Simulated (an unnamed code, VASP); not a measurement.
## BeAu3 in VASP and in the unnamed code

The input POSCAR:

```
BeAu3
1.0
    4.0117100000      0.0000000000      0.0000000000
    0.0000000000      4.0117100000      0.0000000000
    0.0000000000      0.0000000000      4.0117100000
Be Au
1 3
Direct
    0.0082800000      0.0082200000      0.0159900000
    0.0107900000      0.4922200000      0.4986800000
    0.4864400000      0.0000200000      0.4732900000
    0.4817100000      0.4784800000      0.0190700000
```

The input INCAR.step1:

```
PREC = Accurate
ENCUT = 520
ISMEAR = 1
SIGMA = 0.1
LREAL = F
LASPH = T
NELM = 100
NBANDS = 26
GGA = PE
ALGO = Normal
EDIFF = 1E-4
LWAVE = T
LCHARG = F
```

Contents of INCAR.step2:

```
PREC = Accurate
ENCUT = 520
EDIFF = 1E-7
ISMEAR = 1
SIGMA = 0.1
LREAL = F
LASPH = T
NELM = 100
ALGO = Normal
ISIF = 2
LWAVE = F
LCHARG = T
METAGGA = R2SCAN
LMIXTAU = T
LELF = T
LVHAR = T
NBANDS = 26
ISTART = 1
```

The input KPOINTS:

```
regular mesh
0
Gamma
  4 4 4
```

Input for the unnamed code:

```yaml
crystal:
  lattice:
    - [4.01171, 0.0, 0.0]
    - [0.0, 4.01171, 0.0]
    - [0.0, 0.0, 4.01171]
  atoms:
    - { symbol: Be, position: [0.00828, 0.00822, 0.01599] }
    - { symbol: Au, position: [0.01079, 0.49222, 0.49868] }
    - { symbol: Au, position: [0.48644, 2.0e-05, 0.47329] }
    - { symbol: Au, position: [0.48171, 0.47848, 0.01907] }
basis:
  ecutwfc: 650.0
  xc_grid: 2
kpoints:
  mp_grid:
    grid: [4, 4, 4]
hamiltonian:
  xc: r2scan
scf:
  convergence:
    dr2_threshold: 1.0e-09
  occupations:
    method: methfessel_paxton
output:
  forces: true
  stress: true
```

Alike in both runs: task single point; functional r2SCAN; k mesh 4 × 4 × 4; no spin polarisation.

|  | VASP | unnamed code |
| --- | --- | --- |
| version | VASP 6.6.1 | unnamed code |
| potentials or method | VASP PAW PBE potentials, release 64 (Be, Au), cutoff 520 eV | plane waves, PAW |
| occupations | methfessel-paxton of order 1, width 0.1 eV | methfessel-paxton of order 1 |
| valence electrons in the cell | 35 | 59 |

|  | VASP | unnamed code | unnamed code less VASP |
| --- | --- | --- | --- |
| pressure (GPa) | -1.3 | -1.4 | -0.16 |
| traceless stress, the component that is largest in VASP (GPa) | -1.42 | -1.42 | +0.003 |
| rms of the force components (eV/Å) | 0.791 | 0.784 | -0.0070 |

VASP's potentials were made for PBE, not for r2SCAN. Atom by atom the forces differ by 0.008 eV/Å (rms over components). VASP's potentials hold 35 valence electrons a cell and the unnamed code's 59, so a difference there can come from the potentials and not from the codes. The unnamed code's warnings: stress scf threshold loose.

The k mesh is coarse, so the values compare programs but aren't converged. Neither program's run includes spin-orbit coupling.
